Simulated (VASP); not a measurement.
# WSe2 in VASP: relaxation of the atoms with PBE+D3(BJ)

Aim: the relaxation of the atoms of WSe2 with PBE+D3(BJ).

Program: VASP 6.6.1. These are calculated values, not measurements. Logs are shortened: lines on timing, memory, paths and dates and some standing lists are left out, and cuts for length are marked.

## Step 1: The cell of the first run

The cell holds a slab with vacuum, 6 atoms: a = 3.318 Å, b = 3.318 Å, c = 24.069 Å, α = 90.00°, β = 90.00°, γ = 120.00°.

## Step 2: Relaxation of the atoms, PBE+D3(BJ)

INCAR reads:

```
  ALGO = Normal
  EDIFF = 1E-7
  EDIFFG = -0.01
  ENCUT = 520
  GGA = PE
  IBRION = 2
  ISIF = 2
  ISMEAR = 0
  IVDW = 12
  KPAR = 2
  LASPH = True
  LCHARG = False
  LREAL = False
  LWAVE = False
  NELM = 100
  NSW = 60
  PREC = Accurate
  SIGMA = 0.02
```

KPOINTS reads:

```
k-points
0
Gamma
  9 9 2
```

POSCAR reads:

```
WSe2
1.0
    3.3178532690      0.0000000000      0.0000000000
   -1.6589266345      2.8733452170      0.0000000000
    0.0000000000      0.0000000000     24.0685192700
W Se
2 4
Direct
    0.6666666700      0.3333333300      0.1415375200
    0.3333333300      0.6666666700      0.8584624800
    0.3333333300      0.6666666700      0.2105944900
    0.6666666700      0.3333333300      0.9275621000
    0.3333333300      0.6666666700      0.0724379000
    0.6666666700      0.3333333300      0.7894055100
```

Potentials or basis: VASP PAW PBE potentials, release 64 (W_sv, Se).

The run is started by

```bash
$ cat potpaw_PBE.64/W_sv/POTCAR potpaw_PBE.64/Se/POTCAR > POTCAR
$ mpirun -np 2 vasp_std > vasp.out
```

OUTCAR:

```text
EDIFF = 1E-7
   EDIFFG = -0.01
   ENCUT = 520
   GGA = PE
   IBRION = 2
   ISIF = 2
   ISMEAR = 0
   IVDW = 12
   LASPH = True
   LREAL = False
   NELM = 100
   NSW = 60
   PREC = Accurate
 IVDW          = 12

 ion  position               nearest neighbor table
   1  0.667  0.333  0.142-   3 2.54   3 2.54   3 2.54   5 2.54   5 2.54   5 2.54
   2  0.333  0.667  0.858-   6 2.54   6 2.54   6 2.54   4 2.54   4 2.54   4 2.54
   3  0.333  0.667  0.211-   1 2.54   1 2.54   1 2.54
   4  0.667  0.333  0.928-   2 2.54   2 2.54   2 2.54
   5  0.333  0.667  0.072-   1 2.54   1 2.54   1 2.54
   6  0.667  0.333  0.789-   2 2.54   2 2.54   2 2.54

  LATTYP: Found a hexagonal cell.
 ALAT       =     3.3178532690
 C/A-ratio  =     7.2542446331

  Lattice vectors:

 A1 = (   3.3178532690,   0.0000000000,   0.0000000000)
 A2 = (  -1.6589266345,   2.8733452170,   0.0000000000)
 A3 = (   0.0000000000,   0.0000000000,  24.0685192700)

Analysis of symmetry for initial positions (statically):
=====================================================================
 Subroutine PRICEL returns:
 Original cell was already a primitive cell.

 Routine SETGRP: Setting up the symmetry group for a
 hexagonal supercell.

 Subroutine GETGRP returns: Found 12 space group operations
 (whereof 12 operations were pure point group operations)
 out of a pool of 24 trial point group operations.

The static configuration has the point symmetry D_3d.

Analysis of symmetry for dynamics (positions and initial velocities):
=====================================================================
 Subroutine PRICEL returns:
 Original cell was already a primitive cell.

 Routine SETGRP: Setting up the symmetry group for a
 hexagonal supercell.

 Subroutine GETGRP returns: Found 12 space group operations
 (whereof 12 operations were pure point group operations)
 out of a pool of 24 trial point group operations.

The dynamic configuration has the point symmetry D_3d.

 Subroutine INISYM returns: Found 12 space group operations
 (whereof 12 operations are pure point group operations),
 and found     1 'primitive' translations

----------------------------------------------------------------------------------------

                                     Primitive cell

  volume of cell :     229.4533

  direct lattice vectors                    reciprocal lattice vectors
     3.317853269  0.000000000  0.000000000     0.301399706  0.174013201  0.000000000
    -1.658926634  2.873345217  0.000000000     0.000000000  0.348026403  0.000000000
     0.000000000  0.000000000 24.068519270     0.000000000  0.000000000  0.041548048

  length of vectors
     3.317853269  3.317853269 24.068519270     0.348026403  0.348026403  0.041548048

  position of ions in fractional coordinates (direct lattice)
     0.666666670  0.333333330  0.141537520
     0.333333330  0.666666670  0.858462480
     0.333333330  0.666666670  0.210594490
     0.666666670  0.333333330  0.927562100
     0.333333330  0.666666670  0.072437900
     0.666666670  0.333333330  0.789405510

  ion indices of the primitive-cell ions
   primitive index   ion index
                 1           1
                 2           2
                 3           3
                 4           4
                 5           5
                 6           6

----------------------------------------------------------------------------------------

 KPOINTS: k-points

Automatic generation of k-mesh.
 Grid dimensions read from file:
 generate k-points for:    9    9    2

 Generating k-lattice:

  Cartesian coordinates                     Fractional coordinates (reciprocal lattice)
     0.033488856  0.019334800  0.000000000     0.111111111  0.000000000  0.000000000
     0.000000000  0.038669600  0.000000000     0.000000000  0.111111111  0.000000000
     0.000000000  0.000000000  0.020774024     0.000000000  0.000000000  0.500000000

  Length of vectors
     0.038669600  0.038669600  0.020774024

  Shift w.r.t. Gamma in fractional coordinates (k-lattice)
     0.000000000  0.000000000  0.000000000

 Subroutine IBZKPT returns following result:
 ===========================================

 Found     24 irreducible k-points:

 Following reciprocal coordinates:
            Coordinates               Weight
  0.000000  0.000000  0.000000      1.000000
  0.111111  0.000000  0.000000      6.000000
  0.222222  0.000000  0.000000      6.000000
  0.333333  0.000000  0.000000      6.000000
  0.444444  0.000000  0.000000      6.000000
  0.111111  0.111111  0.000000      6.000000
[... 16 lines left out ...]
  0.333333  0.222222  0.500000     12.000000
  0.333333  0.333333  0.500000      2.000000
   k-points           NKPTS =     24   k-points in BZ     NKDIM =     24   number of bands    NBANDS=     31
   number of dos      NEDOS =    301   number of ions     NIONS =      6
   total plane-waves  NPLWV = 141120
   dimension x,y,z NGX =    28 NGY =   28 NGZ =  180
   dimension x,y,z NGXF=    56 NGYF=   56 NGZF=  360
   ions per type =               2   4
   NGX,Y,Z   is equivalent  to a cutoff of  14.03, 14.03, 12.43 a.u.
   NGXF,Y,Z  is equivalent  to a cutoff of  28.06, 28.06, 24.87 a.u.
 SYSTEM =  unknown system
   PREC   = accura    normal or accurate (medium, high low for compatibility)
   ISTART =      0    job   : 0-new  1-cont  2-samecut
   ICHARG =      2    charge: 1-file 2-atom 10-const
   ISPIN  =      1    spin polarized calculation?
   LNONCOLLINEAR =      F non collinear calculations
   LSORBIT =      F    spin-orbit coupling
   LASPH  =      T    aspherical Exc in radial PAW
   ENCUT  =  520.0 eV  38.22 Ry    6.18 a.u.   6.17  6.17 44.75*2*pi/ulx,y,z
   NELM   =    100;   NELMIN=  2; NELMDL= -5     # of ELM steps
   EDIFF  = 0.1E-06   stopping-criterion for ELM
   LREAL  =      F    real-space projection
   EDIFFG = -.1E-01   stopping-criterion for IOM
   NSW    =     60    number of steps for IOM
   IBRION =      2    ionic relax: 0-MD 1-quasi-New 2-CG
   NFREE  =      1    steps in history (QN), initial steepest desc. (CG)
   ISIF   =      2    stress and relaxation
   ISYM   =      2    0-nonsym 1-usesym 2-fastsym
   POTIM  = 0.5000    time-step for ionic-motion
   TEBEG  =    0.0;   TEEND  =   0.0 temperature during run
   PSTRESS=    0.0 pullay stress
   NELECT =      52.0000    total number of electrons
   NUPDOWN=      -1.0000    fix difference up-down
   EMIN   =  10.00;   EMAX   =-10.00  energy-range for DOS
   EFERMI =   0.00;   METHOD = LEGACY
   ISMEAR =     0;   SIGMA  =   0.02  broadening in eV -4-tet -1-fermi 0-gaus
   EFERMI_NEDOS =   21; number of points for ismear=-14 and -15
   IALGO  =     38    algorithm
   IMIX   =      4    mixing-type and parameters
     AMIX     =   0.40;   BMIX     =  1.00
     AMIX_MAG =   1.60;   BMIX_MAG =  1.00
  volume/ion in A,a.u.               =      38.24       258.07
  Fermi-wavevector in a.u.,A,eV,Ry     =   0.998109  1.886152 13.554408  0.996221
  Thomas-Fermi vector in A             =   2.130310
   LORBIT       =      0    0 simple, 1 ext, 2 COOP (PROOUT), +10 PAW based schemes
   GGA     = PE    functional components
   LHFCALC =     F    Hartree Fock is set to
   AEXX    =    0.0000 exact exchange contribution
   IVDW    =    12    specifies the selected vdW correction
   LEPSILON=     F    determine dielectric tensor
   LRPA    =     F    only Hartree local field effects (RPA)
 conjugate gradient relaxation of ions
 non-spin polarized calculation
 Gauss-broadening in eV      SIGMA  =   0.02
  energy-cutoff  :      520.00
  volume of cell :      229.45
 maximum number of plane-waves:      6209
 NGX is ok and might be reduce to    28

--------------------------------------- Ionic step        1  -------------------------------------------

 number of electron      51.9999994 magnetization

 Free energy of the ion-electron system (eV)
  ---------------------------------------------------
  ext. energy  EPLUGINS =         0.00000000
  ---------------------------------------------------
  free energy    TOTEN  =       -43.22576686 eV

  energy without entropy =      -43.22576686  energy(sigma->0) =      -43.22576686

------------------------ aborting loop because EDIFF is reached ----------------------------------------

 Edisp (eV)   -2.29264

 E8    (eV) :    -1.0540

  FORCE on cell =-STRESS in cart. coord.  units (eV):
  Direction    XX          YY          ZZ          XY          YZ          ZX
  --------------------------------------------------------------------------------------
  -------------------------------------------------------------------------------------
  Total      -1.26081    -1.26081     0.77261     0.00000     0.00000    -0.00000
  in kB      -8.80374    -8.80374     5.39479     0.00000     0.00000    -0.00000
  external pressure =       -4.07 kB  Pullay stress =        0.00 kB
[... 109 lines left out ...]
  FREE ENERGIE OF THE ION-ELECTRON SYSTEM (eV)
  ---------------------------------------------------
  free  energy   TOTEN  =       -45.5267767075 eV

  energy  without entropy=      -45.5267767075  energy(sigma->0) =      -45.52677671

[... ionic steps 4 to 20 ...]

--------------------------------------- Ionic step       21  -------------------------------------------

 number of electron      51.9999997 magnetization

------------------------ aborting loop because EDIFF is reached ----------------------------------------

 Edisp (eV)   -2.37534

 E8    (eV) :    -1.0921
[... 77 lines left out ...]
  energy  without entropy=      -45.5615725104  energy(sigma->0) =      -45.56157251

--------------------------------------- Ionic step       23  -------------------------------------------

 number of electron      51.9999997 magnetization

 Free energy of the ion-electron system (eV)
  ---------------------------------------------------
  ext. energy  EPLUGINS =         0.00000000
  ---------------------------------------------------
  free energy    TOTEN  =       -43.18602592 eV

  energy without entropy =      -43.18602592  energy(sigma->0) =      -43.18602592

 E-fermi :   1.0959     XC(G=0):  -6.1727

 val. band max:        0.9839994818   @ k =   0.0000   0.0000   0.5000
 cond. band min:       2.3097784810   @ k =   0.3333   0.3333   0.0000
 fundamental gap:      1.3257789992
 Fermi energy:         1.0958692379

 k-point     1 :       0.0000    0.0000    0.0000
  band No.  band energies     occupation
      1     -73.3052      2.00000
      2     -73.3052      2.00000
      3     -37.5278      2.00000
      4     -37.5278      2.00000
      5     -37.4257      2.00000
      6     -37.4257      2.00000
[... 842 lines left out ...]
  FREE ENERGIE OF THE ION-ELECTRON SYSTEM (eV)
  ---------------------------------------------------
  free  energy   TOTEN  =       -45.5615923301 eV

  energy  without entropy=      -45.5615923301  energy(sigma->0) =      -45.56159233

 reached required accuracy - stopping structural energy minimisation
```

Wall time 33 min (2 MPI ranks of Intel Xeon Platinum 8488C (Sapphire Rapids), shared host); peak memory 0.48 GiB.

Results:

```yaml
Free_energy: -45.5616 eV
Energy_gained_by_relaxing: 7.2 meV/atom
Ionic_steps: 23
Largest_force_after_relaxing: 0.006 eV/Å
Band_gap_on_the_k_mesh: 1.33 eV (least direct gap 1.49 eV)
Dispersion_energy_per_atom: -0.396 eV
```

Forces in eV/Å, atoms in the order of the input:
```
W    0.000  0.000 -0.004
W    0.000  0.000  0.004
Se   0.000  0.000 -0.006
Se   0.000  0.000 -0.005
Se   0.000  0.000  0.005
Se   0.000  0.000  0.006
```

The path:
| step | energy change (eV) | largest force (eV/Å) | pressure (GPa) |
| --- | --- | --- | --- |
| 1 | 0.0000 | 0.3029 | -0.41 |
| 2 | -0.0081 | 0.0871 | -1.00 |
| 3 | -0.0084 | 0.0619 | -1.13 |
| 4 | -0.0090 | 0.0558 | -1.14 |
| 5 | -0.0105 | 0.1264 | -1.14 |
| 6 | -0.0125 | 0.2669 | -1.14 |
| 7 | -0.0118 | 0.5469 | -1.12 |
| 8 | -0.0130 | 0.3744 | -1.13 |
| 9 | -0.0131 | 0.3743 | -1.13 |
| 10 | -0.0133 | 0.3738 | -1.13 |
| 11 | -0.0138 | 0.3715 | -1.13 |
| 12 | -0.0148 | 0.3680 | -1.13 |
| 13 | -0.0167 | 0.3608 | -1.12 |
| 14 | -0.0203 | 0.3471 | -1.11 |
| 15 | -0.0271 | 0.3188 | -1.09 |
| 16 | -0.0374 | 0.2583 | -1.03 |
| 17 | -0.0367 | 0.1893 | -0.85 |
| 18 | -0.0414 | 0.2037 | -0.97 |
| 19 | -0.0415 | 0.1911 | -0.95 |
| 20 | -0.0431 | 0.0396 | -0.90 |
| 21 | -0.0431 | 0.0319 | -0.91 |
| 22 | -0.0432 | 0.0160 | -0.87 |
| 23 | -0.0432 | 0.0063 | -0.85 |

Final structure:
```cif
data_structure
_symmetry_space_group_name_H-M 'P 1'
_symmetry_Int_Tables_number 1
_cell_length_a 3.3179
_cell_length_b 3.3179
_cell_length_c 24.0685
_cell_angle_alpha 90.000
_cell_angle_beta 90.000
_cell_angle_gamma 120.000
_cell_volume 229.45
loop_
_atom_site_label
_atom_site_type_symbol
_atom_site_fract_x
_atom_site_fract_y
_atom_site_fract_z
_atom_site_occupancy
W1 W 0.66667 0.33333 0.13281 1
W2 W 0.33333 0.66667 0.86719 1
Se1 Se 0.33333 0.66667 0.20239 1
Se2 Se 0.66667 0.33333 0.93676 1
Se3 Se 0.33333 0.66667 0.06324 1
Se4 Se 0.66667 0.33333 0.79761 1
```

Levels at points of the mesh, in eV from the valence-band top:
```
           k point  band 24  band 25  band 26  band 27  band 28  band 29
(0.00, 0.00, 0.00)    -1.45    -0.69     0.00     2.64     2.64     2.69
(0.00, 0.00, 0.50)    -1.45    -0.69     0.00     2.64     2.64     2.69
```

Caveat: there is no dipole correction, which matters where the two faces differ; spin-orbit coupling is left out, which moves the levels of the heavy elements.
